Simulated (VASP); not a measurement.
Set up this calculation in VASP 6.6.1, as the native input.

```yaml
Task: single point
Functional: PBEsol
Potentials_or_basis: VASP PAW PBE potentials, release 64 (Ti_sv, Al)
Cutoff: 520 eV
k_mesh: 10 × 8 × 8
Occupations: gaussian, width 0.15 eV
Spin: no spin polarisation
Dipole_correction: no
Further_INCAR_settings: ALGO = Fast; EDIFF = 1e-06; NBANDS = 31
```

The structure of TiAl3 lies in POSCAR:

```
TiAl3
1.0
   -3.9479576782      0.0000000000      0.0000000000
    0.0000000000      3.9479576782      3.9479576782
    0.0000000000      3.9479576782     -3.9479576782
Ti Al
2 6
Direct
    0.0000000000     -0.0169708000     -0.0169708000
    0.0000000000      0.5169708000      0.5169708000
    0.5000000000      0.7268234598      0.7731765402
    0.5000000000      0.2731765402      0.2268234598
    0.5000000000      0.7268234598      0.2268234598
    0.5000000000      0.2731765402      0.7731765402
    1.0000000000      0.4885024707      0.0114975293
    1.0000000000      0.0114975293      0.4885024707
```

This cell differs from its parent crystal: atoms displaced along several vibrational modes.

These files were run (other wordings do the same):

INCAR

```
SYSTEM = TiAl3
PREC = Accurate ; ENCUT = 520
EDIFF = 1E-6 ; ISMEAR = 0
SIGMA = 0.15 ; LREAL = .FALSE.
LASPH = .TRUE. ; NELM = 80
ALGO = Fast ; ISIF = 2
LWAVE = .FALSE. ; LCHARG = .FALSE.
GGA = PS ; NBANDS = 31
```

KPOINTS

```
Automatic mesh
0
G
  10 8 8
  0 0 0
```

Potentials or basis: VASP PAW PBE potentials, release 64 (Ti_sv, Al).

Run with:

```console
$ cat potpaw_PBE.64/Ti_sv/POTCAR potpaw_PBE.64/Al/POTCAR > POTCAR
$ mpirun -np 1 vasp_std > vasp.out
```

Results of the run:

The pressure is 2.9 GPa. The largest force is 1.945 eV/Å. The band gap on the k mesh is zero (bands 21 and 22 overlap by 0.50 eV).

Caveat: the cell differs from its parent crystal (atoms displaced along several vibrational modes); the PAW data sets were made with another functional, which shifts forces and pressure a little.

It took 30 min on 1 thread of AMD EPYC 7R13 (shared host), peak memory 0.5 GiB.
